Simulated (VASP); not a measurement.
Crystal: WS2.

```
CELL_PARAMETERS angstrom
4.94941 0.00000 0.00000
0.00000 4.94941 0.00000
0.00000 0.00000 4.94941
ATOMIC_POSITIONS crystal
W 0.00000 0.00000 0.00000
W 0.50000 0.50000 0.50000
S 0.25000 0.25000 0.25000
S 0.25000 0.75000 0.75000
S 0.75000 0.75000 0.25000
S 0.75000 0.25000 0.75000
```

* Program: VASP 6.6.1
* Task: relaxation of cell and atoms
* Functional: r2SCAN
* Potentials or basis: VASP PAW PBE potentials, release 64 (W_sv, S)
* Cutoff: 550 eV
* k mesh: 4 × 4 × 4
* Occupations: gaussian, width 0.1 eV
* Spin: no spin polarisation

At the start: pressure 16.6 GPa; volume 20.21 Å³/atom.

**Question.** How do energy, volume and symmetry change on relaxing?

**Answer.** Over 4 steps the energy falls by 111.0 meV/atom and the volume is 22.58 Å³/atom (+11.8 %); space group Pn-3m (No. 224, to 0.1 Å) before and after.

Step by step:
```tsv
step	energy change (eV)	largest force (eV/Å)	pressure (GPa)	volume (Å³)
1	0.0000	0.0000	16.63	121.24
2	0.7244	0.0000	-14.27	161.91
3	-0.6646	0.0000	-0.62	136.12
4	-0.6660	0.0000	-0.08	135.50
```

Final structure:
```yaml
crystal:
  lattice:
    - [5.13619, 0.00000, 0.00000]
    - [0.00000, 5.13619, 0.00000]
    - [0.00000, 0.00000, 5.13619]
  atoms:
    - { symbol: W, position: [0.00000, 0.00000, 0.00000] }
    - { symbol: W, position: [0.50000, 0.50000, 0.50000] }
    - { symbol: S, position: [0.25000, 0.25000, 0.25000] }
    - { symbol: S, position: [0.25000, 0.75000, 0.75000] }
    - { symbol: S, position: [0.75000, 0.75000, 0.25000] }
    - { symbol: S, position: [0.75000, 0.25000, 0.75000] }
```

Caveat: the PAW data sets were made with another functional, which shifts forces and pressure a little.

The r2SCAN cell relaxation behind this (6 atoms in its input) took 23 min (wall time) on one MPI rank of virtual AMD Turin. The command was `mpirun -np 1 vasp_std > vasp.out`. The host was shared with other jobs.
